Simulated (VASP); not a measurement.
Wanted: the native input for a VASP 6.6.1 run.

* Task: single point
* Functional: PBEsol
* Potentials or basis: VASP PAW PBE potentials, release 64 (K_sv)
* Cutoff: 520 eV
* k mesh: 2 × 2 × 1
* Occupations: gaussian, width 0.1 eV
* Spin: no spin polarisation
* Dipole correction: no
* Further INCAR settings: ALGO = Normal; EDIFF = 1e-06; NBANDS = 16

The structure of K lies in POSCAR:

```
K
1.0
    4.3974029073      0.0335926847     -0.0086394276
    0.0321271819      4.4186442642      0.0138153384
   -2.1697769485     -2.1783993724      8.0095325755
K
2
Direct
    0.4054566042      0.6336452586      0.7554036929
    0.5985374500      0.3586943875      0.2321180271
```

These files were run (other wordings do the same):

INCAR

```
SYSTEM = K
ALGO = Normal
EDIFF = 1E-6
ENCUT = 520
GGA = PS
ISIF = 2
ISMEAR = 0
LASPH = .TRUE.
LCHARG = .FALSE.
LREAL = .FALSE.
LWAVE = .FALSE.
NBANDS = 16
NELM = 80
PREC = Accurate
SIGMA = 0.1
```

KPOINTS

```
k-points
0
G
  2 2 1
  0 0 0
```

Potentials or basis: VASP PAW PBE potentials, release 64 (K_sv).

The run is started by

```bash
$ cat potpaw_PBE.64/K_sv/POTCAR > POTCAR
$ mpirun -np 1 vasp_std > vasp.out
```

Results of the run:

* Pressure: 0.3 GPa
* Largest force: 0.059 eV/Å
* Band gap on the k mesh: zero (band 9 reaches 1.09 eV, above the bottom of band 10 at -0.09 eV)

Caveat: the k points lie up to 0.78 Å⁻¹ apart; the PAW data sets were made with another functional, which shifts forces and pressure a little.

Wall time 5.8 s on 1 thread of Intel(R) Xeon(R) 6975P-C (Granite Rapids), on a shared host, peak memory 0.25 GiB.
